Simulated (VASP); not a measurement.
Here is a VASP 6.6.1 calculation.

Contents of INCAR:

```
PREC = Accurate ; ENCUT = 520
EDIFF = 1E-6 ; ISMEAR = 0
SIGMA = 0.1 ; LREAL = F
LASPH = T ; NELM = 100
ALGO = Normal ; ISIF = 2
LWAVE = F ; LCHARG = T
GGA = PE ; LELF = T
LVHAR = T ; NBANDS = 34
```

The input KPOINTS:

```
Automatic mesh
0
Gamma
  12 12 2
```

POSCAR

```
Ni2N
1.0
    2.7107737292      0.0000000000      0.0000000000
   -1.3553868646      2.3475989134      0.0000000000
    0.0000000000      0.0000000000      8.8941148967
Ni N
4 2
Direct
    0.3333333333      0.6666666667      0.6175701548
    0.6666666667      0.3333333333      0.1175701548
    0.3333333333      0.6666666667      0.8824298452
    0.6666666667      0.3333333333      0.3824298452
    0.3333333333      0.6666666667      0.2500000000
    0.6666666667      0.3333333333      0.7500000000
```

Potentials or basis: VASP PAW PBE potentials, release 64 (Ni, N).

Launch:

```bash
$ cat potpaw_PBE.64/Ni/POTCAR potpaw_PBE.64/N/POTCAR > POTCAR
$ mpirun -np 1 vasp_std > vasp.out
```

Predict the largest force.

0.046 eV/Å.

Estimate the band gap on the k mesh.

zero (band 25 reaches 9.87 eV, above the bottom of band 26 at 8.79 eV).

What does it give for the pressure?

0.7 GPa.

Forces in eV/Å, atoms in the order of the input:
```
Ni   0.000  0.000 -0.046
Ni   0.000  0.000 -0.046
Ni   0.000  0.000  0.046
Ni   0.000  0.000  0.046
N    0.000  0.000  0.000
N    0.000  0.000  0.000
```

Caveat: the run has no spin polarisation. Spin polarisation is off, so any magnetic state and its effect on volume and gap are missing.

Time and hardware: the PBE single point behind this (6 atoms in its input) took 49 s of wall time on one MPI rank of AMD EPYC 9R45 (Zen 5). The host was shared with other jobs.
